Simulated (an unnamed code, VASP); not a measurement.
**BAs in VASP and in the unnamed code**

The input INCAR:

```
SYSTEM = BAs
PREC = Accurate ; ENCUT = 450
EDIFF = 1E-7 ; ISMEAR = 0
SIGMA = 0.02 ; LREAL = .False.
LASPH = .True. ; NELM = 120
ALGO = Normal ; ISIF = 2
LWAVE = .False. ; LCHARG = .False.
IBRION = 2 ; NSW = 60
EDIFFG = -0.002 ; GGA_COMPAT = .False.
NELMIN = 4
```

KPOINTS

```
Automatic mesh
0
Gamma
  8 8 8
  0 0 0
```

File POSCAR:

```
BAs
1.0
    0.0000000000      2.3423282262      2.3801840359
    2.3423282262      0.0000000000      2.3801840359
    2.3423282262      2.3423282262      0.0000000000
B As
1 1
Direct
    0.0000000000      0.0000000000      0.0000000000
    0.2500000000      0.2500000000      0.2500000000
```

Input for the unnamed code:

```yaml
crystal:
  lattice:
    - [0.0, 2.3423282262, 2.3801840359]
    - [2.3423282262, 0.0, 2.3801840359]
    - [2.3423282262, 2.3423282262, 0.0]
  atoms:
    - { symbol: B, position: [0.0, 0.0, 0.0] }
    - { symbol: As, position: [0.25, 0.25, 0.25] }
basis:
  ecutwfc: 420
kpoints:
  mp_grid: { grid: [8, 8, 8] }
hamiltonian:
  xc: lda
  pseudopotentials: { kind: paw, paw: { folder: soft_1 } }
scf:
  occupations: { method: gaussian, width: 0.02 }
output:
  forces: true
  stress: true
  eigenvalues: true
relax:
  adjacent_minimum: "off"
  f_tol: 0.002
  max_steps: 40
```

Change from the starting cell: strained cell.

Alike in both runs: task relaxation of the atoms; functional LDA; k mesh 8 × 8 × 8; occupations gaussian, width 0.02 eV; no spin polarisation.

```csv
,VASP,unnamed code
version,VASP 6.6.1,unnamed code
potentials or method,"VASP PAW LDA potentials, release 64 (B, As)","scalar-relativistic, plane waves, PAW"
plane-wave cutoff (eV),450,420
valence electrons in the cell,8,18
```

VASP gave:

- gap on the k mesh at the Fermi level, each at its own relaxed structure (eV): 0.98

Task: What did the unnamed code give for the same quantities?

Result: gap on the k mesh at the Fermi level, each at its own relaxed structure (eV): 0.99.

The unnamed code warns that its potentials were made for another functional, while VASP's fit it. LDA's correlation is that of Perdew and Zunger in VASP and of Perdew and Wang (1992) in the unnamed code. VASP's potentials hold 8 valence electrons a cell and the unnamed code's 18, so a difference there can come from the potentials and not from the codes. The unnamed code's warnings: stress scf threshold loose.

Noted on VASP's run: the relaxation stopped at its first step, so nothing moved.

Time and hardware:

|  | VASP | unnamed code |
| --- | --- | --- |
| wall time | not given | 4.5 s |
| run on | 1 core | 3 threads |
| processor | AMD EPYC 7R13 | Intel Xeon at 2.6 GHz (Ice Lake) |
| launch command | `mpirun -np 1 vasp_std > vasp.out` | `dft run input.yaml --threads 3 --pin off --max-ram 6144MiB --backend cpu --events-out ev --progress --plain --runs-dir out` |

Each run was timed once on a host shared with other jobs, which can slow it. The unnamed code's time covers its whole relaxation. The unnamed code was a development build.
